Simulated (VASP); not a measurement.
# AlP in VASP: a series of runs

AlP is run at these levels: PBE; tasks: single point.

Program: VASP 6.6.1. These are calculated values, not measurements. Logs are shortened: lines on timing, memory, paths and dates and some standing lists are left out, and cuts for length are marked.

### 1 The cell of the first run

It takes space group F-43m (No. 216, cubic). Conventional cell: a = 5.479 Å, b = 5.479 Å, c = 5.479 Å, α = 90.00°, β = 90.00°, γ = 90.00°. Within 3.1 Å of Al (site symmetry -43m) lie 4 P at 2.37 Å. P (site symmetry -43m) has 4 Al at 2.37 Å within 3.1 Å.

### 2 Single point, PBE

File INCAR:

```
SYSTEM = AlP
  PREC = Accurate
  ENCUT = 500
  EDIFF = 1E-6
  ISMEAR = 0
  SIGMA = 0.01
  LREAL = .False.
  LASPH = .True.
  NELM = 120
  ALGO = Normal
  ISIF = 2
  LWAVE = .False.
  LCHARG = .False.
  GGA = PE
  NBANDS = 11
  GGA_COMPAT = .False.
```

File KPOINTS:

```
regular mesh
0
Gamma
  4 4 4
  0 0 0
```

File POSCAR:

```
AlP
1.0
    0.0000000000      2.7392572096      2.7392572096
    2.7392572096      0.0000000000      2.7392572096
    2.7392572096      2.7392572096      0.0000000000
Al P
1 1
Direct
    0.0000000000      0.0000000000      0.0000000000
    0.2500000000      0.2500000000      0.2500000000
```

Potentials or basis: VASP PAW PBE potentials, release 64 (Al, P).

On the command line:

```console
> cat potpaw_PBE.64/Al/POTCAR potpaw_PBE.64/P/POTCAR > POTCAR
> mpirun -np 1 vasp_std > vasp.out
```

OUTCAR:

```text
SYSTEM = AlP
   PREC = Accurate
   ENCUT = 500
   EDIFF = 1E-6
   ISMEAR = 0
   LREAL = .False.
   LASPH = .True.
   NELM = 120
   ISIF = 2
   GGA = PE

 ion  position               nearest neighbor table
   1  0.000  0.000  0.000-   2 2.37   2 2.37   2 2.37   2 2.37
   2  0.250  0.250  0.250-   1 2.37   1 2.37   1 2.37   1 2.37

  LATTYP: Found a face centered cubic cell.
 ALAT       =     5.4785144192

  Lattice vectors:

 A1 = (   0.0000000000,   2.7392572096,   2.7392572096)
 A2 = (   2.7392572096,   0.0000000000,   2.7392572096)
 A3 = (   2.7392572096,   2.7392572096,   0.0000000000)

Analysis of symmetry for initial positions (statically):
=====================================================================
 Subroutine PRICEL returns:
 Original cell was already a primitive cell.

 Routine SETGRP: Setting up the symmetry group for a
 face centered cubic supercell.

 Subroutine GETGRP returns: Found 24 space group operations
 (whereof 24 operations were pure point group operations)
 out of a pool of 48 trial point group operations.

The static configuration has the point symmetry T_d .

Analysis of symmetry for dynamics (positions and initial velocities):
=====================================================================
 Subroutine PRICEL returns:
 Original cell was already a primitive cell.

 Routine SETGRP: Setting up the symmetry group for a
 face centered cubic supercell.

 Subroutine GETGRP returns: Found 24 space group operations
 (whereof 24 operations were pure point group operations)
 out of a pool of 48 trial point group operations.

The dynamic configuration has the point symmetry T_d .

 Subroutine INISYM returns: Found 24 space group operations
 (whereof 24 operations are pure point group operations),
 and found     1 'primitive' translations

----------------------------------------------------------------------------------------

                                     Primitive cell

  volume of cell :      41.1082

  direct lattice vectors                    reciprocal lattice vectors
     0.000000000  2.739257210  2.739257210    -0.182531234  0.182531234  0.182531234
     2.739257210  0.000000000  2.739257210     0.182531234 -0.182531234  0.182531234
     2.739257210  2.739257210  0.000000000     0.182531234  0.182531234 -0.182531234

  length of vectors
     3.873894697  3.873894697  3.873894697     0.316153372  0.316153372  0.316153372

  position of ions in fractional coordinates (direct lattice)
     0.000000000  0.000000000  0.000000000
     0.250000000  0.250000000  0.250000000

  ion indices of the primitive-cell ions
   primitive index   ion index
                 1           1
                 2           2

----------------------------------------------------------------------------------------

 KPOINTS: regular mesh

Automatic generation of k-mesh.
 Grid dimensions read from file:
 generate k-points for:    4    4    4

 Generating k-lattice:

  Cartesian coordinates                     Fractional coordinates (reciprocal lattice)
    -0.045632809  0.045632809  0.045632809     0.250000000  0.000000000  0.000000000
     0.045632809 -0.045632809  0.045632809     0.000000000  0.250000000  0.000000000
     0.045632809  0.045632809 -0.045632809     0.000000000  0.000000000  0.250000000

  Length of vectors
     0.079038343  0.079038343  0.079038343

  Shift w.r.t. Gamma in fractional coordinates (k-lattice)
     0.000000000  0.000000000  0.000000000

 Subroutine IBZKPT returns following result:
 ===========================================

 Found      8 irreducible k-points:

 Following reciprocal coordinates:
            Coordinates               Weight
  0.000000  0.000000  0.000000      1.000000
  0.250000  0.000000  0.000000      8.000000
  0.500000  0.000000  0.000000      4.000000
  0.250000  0.250000  0.000000      6.000000
  0.500000  0.250000  0.000000     24.000000
 -0.250000  0.250000  0.000000     12.000000
  0.500000  0.500000  0.000000      3.000000
 -0.250000  0.500000  0.250000      6.000000
   k-points           NKPTS =      8   k-points in BZ     NKDIM =      8   number of bands    NBANDS=     11
   number of dos      NEDOS =    301   number of ions     NIONS =      2
   total plane-waves  NPLWV =  21952
   dimension x,y,z NGX =    28 NGY =   28 NGZ =   28
   dimension x,y,z NGXF=    56 NGYF=   56 NGZF=   56
   ions per type =               1   1
   NGX,Y,Z   is equivalent  to a cutoff of  12.02, 12.02, 12.02 a.u.
   NGXF,Y,Z  is equivalent  to a cutoff of  24.03, 24.03, 24.03 a.u.
 SYSTEM =  AlP
   PREC   = accura    normal or accurate (medium, high low for compatibility)
   ISTART =      0    job   : 0-new  1-cont  2-samecut
   ICHARG =      2    charge: 1-file 2-atom 10-const
   ISPIN  =      1    spin polarized calculation?
   LNONCOLLINEAR =      F non collinear calculations
   LSORBIT =      F    spin-orbit coupling
   LASPH  =      T    aspherical Exc in radial PAW
   ENCUT  =  500.0 eV  36.75 Ry    6.06 a.u.   7.06  7.06  7.06*2*pi/ulx,y,z
   NELM   =    120;   NELMIN=  2; NELMDL= -5     # of ELM steps
   EDIFF  = 0.1E-05   stopping-criterion for ELM
   LREAL  =      F    real-space projection
   EDIFFG = 0.1E-04   stopping-criterion for IOM
   NSW    =      0    number of steps for IOM
   IBRION =     -1    ionic relax: 0-MD 1-quasi-New 2-CG
   NFREE  =      0    steps in history (QN), initial steepest desc. (CG)
   ISIF   =      2    stress and relaxation
   ISYM   =      2    0-nonsym 1-usesym 2-fastsym
   POTIM  = 0.5000    time-step for ionic-motion
   TEBEG  =    0.0;   TEEND  =   0.0 temperature during run
   PSTRESS=    0.0 pullay stress
   NELECT =       8.0000    total number of electrons
   NUPDOWN=      -1.0000    fix difference up-down
   EMIN   =  10.00;   EMAX   =-10.00  energy-range for DOS
   EFERMI =   0.00;   METHOD = LEGACY
   ISMEAR =     0;   SIGMA  =   0.01  broadening in eV -4-tet -1-fermi 0-gaus
   EFERMI_NEDOS =   21; number of points for ismear=-14 and -15
   IALGO  =     38    algorithm
   IMIX   =      4    mixing-type and parameters
     AMIX     =   0.40;   BMIX     =  1.00
     AMIX_MAG =   1.60;   BMIX_MAG =  1.00
  volume/ion in A,a.u.               =      20.55       138.71
  Fermi-wavevector in a.u.,A,eV,Ry     =   0.948700  1.792782 12.245662  0.900031
  Thomas-Fermi vector in A             =   2.076913
   LORBIT       =      0    0 simple, 1 ext, 2 COOP (PROOUT), +10 PAW based schemes
   GGA     = PE    functional components
   LHFCALC =     F    Hartree Fock is set to
   AEXX    =    0.0000 exact exchange contribution
   IVDW    =     0    specifies the selected vdW correction
   LEPSILON=     F    determine dielectric tensor
   LRPA    =     F    only Hartree local field effects (RPA)
 non-spin polarized calculation
 Gauss-broadening in eV      SIGMA  =   0.01
  energy-cutoff  :      500.00
  volume of cell :       41.11
 maximum number of plane-waves:      1056
   NGX = 15   NGY = 15   NGZ = 15

 number of electron       8.0000001 magnetization

 Free energy of the ion-electron system (eV)
  ---------------------------------------------------
  ext. energy  EPLUGINS =         0.00000000
  ---------------------------------------------------
  free energy    TOTEN  =       -10.27969873 eV

  energy without entropy =      -10.27969873  energy(sigma->0) =      -10.27969873

 E-fermi :   4.6195     XC(G=0):  -9.1524

 val. band max:        4.5260901189   @ k =   0.0000   0.0000   0.0000
 cond. band min:       6.1013667516   @ k =   0.5000   0.5000   0.0000
 fundamental gap:      1.5752766327
 Fermi energy:         4.6194659695

 k-point     1 :       0.0000    0.0000    0.0000
  band No.  band energies     occupation
      1      -6.9262      2.00000
      2       4.5261      2.00000
      3       4.5261      2.00000
      4       4.5261      2.00000
      5       7.7391      0.00000
      6       9.0484      0.00000
      7       9.0484      0.00000
      8       9.0484      0.00000
      9      13.3274      0.00000
     10      13.3274      0.00000
     11      14.7269      0.00000

 k-point     2 :       0.2500    0.0000    0.0000
  band No.  band energies     occupation
      1      -6.2749      2.00000
      2       1.3616      2.00000
      3       4.0849      2.00000
      4       4.0849      2.00000
      5       7.7964      0.00000
      6       9.6380      0.00000
      7       9.6380      0.00000
      8      11.3920      0.00000
      9      12.8185      0.00000
     10      12.8185      0.00000
     11      14.8416      0.00000

 k-point     3 :       0.5000    0.0000    0.0000
  band No.  band energies     occupation
      1      -5.2652      2.00000
      2      -0.9734      2.00000
      3       3.7650      2.00000
      4       3.7650      2.00000
      5       7.2867      0.00000
      6       9.3179      0.00000
      7       9.3179      0.00000
      8      12.7579      0.00000
      9      16.0097      0.00000
     10      16.0097      0.00000
     11      16.2806      0.00000

 k-point     4 :       0.2500    0.2500    0.0000
  band No.  band energies     occupation
      1      -6.0506      2.00000
      2       1.6358      2.00000
      3       3.2450      2.00000
      4       3.2450      2.00000
      5       7.3653      0.00000
      6       8.5824      0.00000
      7      11.5557      0.00000
      8      11.5557      0.00000
      9      12.4462      0.00000
     10      14.4982      0.00000
     11      18.1413      0.00000

 k-point     5 :       0.5000    0.2500    0.0000
  band No.  band energies     occupation
      1      -5.0036      2.00000
      2      -0.3576      2.00000
      3       1.8808      2.00000
      4       2.9863      2.00000
      5       7.3021      0.00000
      6       9.8023      0.00000
      7      11.3637      0.00000
      8      11.6063      0.00000
      9      15.2779      0.00000
     10      16.0764      0.00000
     11      17.7674      0.00000

 k-point     6 :      -0.2500    0.2500    0.0000
  band No.  band energies     occupation
      1      -5.3835      2.00000
      2       0.1955      2.00000
      3       1.7176      2.00000
      4       3.6878      2.00000
      5       8.2648      0.00000
      6      10.5886      0.00000
      7      10.6864      0.00000
      8      11.0708      0.00000
      9      12.1324      0.00000
     10      15.5240      0.00000
     11      17.7217      0.00000

 k-point     7 :       0.5000    0.5000    0.0000
  band No.  band energies     occupation
      1      -4.6084      2.00000
      2      -0.7646      2.00000
      3       2.4354      2.00000
      4       2.4354      2.00000
      5       6.1014      0.00000
      6       6.9760      0.00000
      7      15.4955      0.00000
      8      15.4955      0.00000
      9      16.4826      0.00000
     10      16.5632      0.00000
     11      16.5632      0.00000

 k-point     8 :      -0.2500    0.5000    0.2500
  band No.  band energies     occupation
      1      -4.5600      2.00000
      2      -0.3845      2.00000
      3       1.3822      2.00000
      4       1.7329      2.00000
      5       8.8361      0.00000
      6      10.4040      0.00000
      7      10.6510      0.00000
      8      10.8515      0.00000
      9      15.7179      0.00000
     10      16.4156      0.00000
     11      17.7523      0.00000

------------------------ aborting loop because EDIFF is reached ----------------------------------------

  FORCE on cell =-STRESS in cart. coord.  units (eV):
  Direction    XX          YY          ZZ          XY          YZ          ZX
  --------------------------------------------------------------------------------------
  -------------------------------------------------------------------------------------
  Total        0.4267554      0.4267554      0.4267554     -0.0000000      0.0000000      0.0000000
  in kB       16.6326391     16.6326391     16.6326391     -0.0000000      0.0000000      0.0000000
  external PRESSURE =      16.6326391 kB  Pullay stress =       0.0000000 kB

 VOLUME and BASIS-vectors are now :
 -----------------------------------------------------------------------------
  energy-cutoff  :      500.00
  volume of cell :       41.11
      direct lattice vectors                 reciprocal lattice vectors
     0.000000000  2.739257210  2.739257210    -0.182531234  0.182531234  0.182531234
     2.739257210  0.000000000  2.739257210     0.182531234 -0.182531234  0.182531234
     2.739257210  2.739257210  0.000000000     0.182531234  0.182531234 -0.182531234

 POSITION                                       TOTAL-FORCE (eV/Angst)
 -----------------------------------------------------------------------------------
      0.00000      0.00000      0.00000        -0.000000      0.000000      0.000000
      1.36963      1.36963      1.36963         0.000000     -0.000000     -0.000000
 -----------------------------------------------------------------------------------
    total drift:                               -0.000000     -0.000000      0.000000

  FREE ENERGIE OF THE ION-ELECTRON SYSTEM (eV)
  ---------------------------------------------------
  free  energy   TOTEN  =       -10.2796987281 eV

  energy  without entropy=      -10.2796987281  energy(sigma->0) =      -10.27969873
```

It took 4.1 s on 1 thread of Intel Xeon Platinum 8375C at 2.90GHz (Ice Lake), shared host; peak memory 0.14 GiB.

Results:

* Free energy: -10.2797 eV
* Pressure: 1.7 GPa
* Band gap on the k mesh: 1.58 eV (least direct gap 3.21 eV)

Caveat: the k points lie up to 0.50 Å⁻¹ apart.

### 3 Single point, PBE (epitaxial 111 strain +1.0%)

File INCAR:

```
SYSTEM = AlP
PREC = Accurate
ENCUT = 500
EDIFF = 1E-6
ISMEAR = 0
SIGMA = 0.01
LREAL = .False.
LASPH = .True.
NELM = 120
ALGO = Normal
ISIF = 2
LWAVE = .False.
LCHARG = .False.
GGA = PE
NBANDS = 11
GGA_COMPAT = .False.
```

File KPOINTS:

```
Automatic mesh
0
Gamma
  4 4 4
  0 0 0
```

File POSCAR:

```
AlP
1.0
   -0.0273925721      2.7392572096      2.7392572096
    2.7392572096     -0.0273925721      2.7392572096
    2.7392572096      2.7392572096     -0.0273925721
Al P
1 1
Direct
   -0.0006988778     -0.0006988778     -0.0006988778
    0.2506988778      0.2506988778      0.2506988778
```

Potentials or basis: VASP PAW PBE potentials, release 64 (Al, P).

On the command line:

```console
> cat potpaw_PBE.64/Al/POTCAR potpaw_PBE.64/P/POTCAR > POTCAR
> mpirun -np 1 vasp_std > vasp.out
```

OUTCAR:

```text
SYSTEM = AlP
   PREC = Accurate
   ENCUT = 500
   EDIFF = 1E-6
   ISMEAR = 0
   LREAL = .False.
   LASPH = .True.
   NELM = 120
   ISIF = 2
   GGA = PE

 ion  position               nearest neighbor table
   1  0.999  0.999  0.999-   2 2.37   2 2.39   2 2.39   2 2.39
   2  0.251  0.251  0.251-   1 2.37   1 2.39   1 2.39   1 2.39

  LATTYP: Found a trigonal (rhomboedric) cell.
 ALAT       =     3.8739915428
 COS(alpha) =     0.4899755012

  Lattice vectors:

 A1 = (  -0.0273925721,   2.7392572096,   2.7392572096)
 A2 = (   2.7392572096,  -0.0273925721,   2.7392572096)
 A3 = (   2.7392572096,   2.7392572096,  -0.0273925721)

Analysis of symmetry for initial positions (statically):
=====================================================================
 Subroutine PRICEL returns:
 Original cell was already a primitive cell.

 Routine SETGRP: Setting up the symmetry group for a
 trigonal (rhombohedral) supercell.

 Subroutine GETGRP returns: Found  6 space group operations
 (whereof  6 operations were pure point group operations)
 out of a pool of 12 trial point group operations.

[... 159 lines left out ...]
      1      -6.9760      2.00000
      2       4.3547      2.00000
      3       4.3547      2.00000
      4       4.4687      2.00000
      5       7.4626      0.00000
      6       8.8338      0.00000
      7       8.8338      0.00000
      8       9.0312      0.00000
      9      13.1778      0.00000
     10      13.1778      0.00000
     11      14.4925      0.00000
[... 155 lines left out ...]
 k-point    13 :       0.5000    0.5000    0.5000
  band No.  band energies     occupation
      1      -5.2999      2.00000
      2      -1.0070      2.00000
      3       3.5711      2.00000
      4       3.5711      2.00000
      5       6.9694      0.00000
      6       9.1032      0.00000
      7       9.1032      0.00000
      8      12.5078      0.00000
      9      15.9057      0.00000
     10      15.9057      0.00000
     11      16.0828      0.00000

------------------------ aborting loop because EDIFF is reached ----------------------------------------

  FORCE on cell =-STRESS in cart. coord.  units (eV):
  Direction    XX          YY          ZZ          XY          YZ          ZX
  --------------------------------------------------------------------------------------
  -------------------------------------------------------------------------------------
  Total        0.0929351      0.0929351      0.0929351      0.1609258      0.1609258      0.1609258
  in kB        3.5685835      3.5685835      3.5685835      6.1793397      6.1793397      6.1793397
  external PRESSURE =       3.5685835 kB  Pullay stress =       0.0000000 kB

 VOLUME and BASIS-vectors are now :
 -----------------------------------------------------------------------------
  energy-cutoff  :      500.00
  volume of cell :       41.72
      direct lattice vectors                 reciprocal lattice vectors
    -0.027392572  2.739257210  2.739257210    -0.179815834  0.181632155  0.181632155
     2.739257210 -0.027392572  2.739257210     0.181632155 -0.179815834  0.181632155
     2.739257210  2.739257210 -0.027392572     0.181632155  0.181632155 -0.179815834

 POSITION                                       TOTAL-FORCE (eV/Angst)
 -----------------------------------------------------------------------------------
      5.44731      5.44731      5.44731        -0.001220     -0.001220     -0.001220
      1.36659      1.36659      1.36659         0.001220      0.001220      0.001220
 -----------------------------------------------------------------------------------
    total drift:                               -0.000036     -0.000036     -0.000036

  FREE ENERGIE OF THE ION-ELECTRON SYSTEM (eV)
  ---------------------------------------------------
  free  energy   TOTEN  =       -10.2812072317 eV

  energy  without entropy=      -10.2812072317  energy(sigma->0) =      -10.28120723
```

It took 5.8 s on 1 thread of Intel Xeon Platinum 8375C at 2.90GHz (Ice Lake), shared host; peak memory 0.14 GiB.

Results:

| Property | Result |
| --- | --- |
| Free energy | -10.2812 eV |
| Pressure | 0.4 GPa |
| Band gap on the k mesh | 1.52 eV (least direct gap 2.99 eV) |

Forces on the atoms (eV/Å):
```
Al  -0.001 -0.001 -0.001
P    0.001  0.001  0.001
```

Levels at points of the mesh, in eV from the valence-band top:
```csv
k point,band 2,band 3,band 4,band 5,band 6,band 7
"(0.00, 0.00, 0.00)",-0.11,-0.11,0.00,2.99,4.37,4.37
"(0.50, 0.00, 0.00)",-5.52,-0.83,-0.78,2.67,4.69,4.78
"(0.50, 0.50, 0.00)",-5.32,-2.19,-2.08,1.52,2.38,10.72
"(0.50, 0.50, 0.50)",-5.48,-0.90,-0.90,2.50,4.63,4.63
```

Caveat: the k points lie up to 0.49 Å⁻¹ apart; the cell differs from its parent crystal (epitaxial 111 strain +1.0%). A k mesh can miss the band edges.
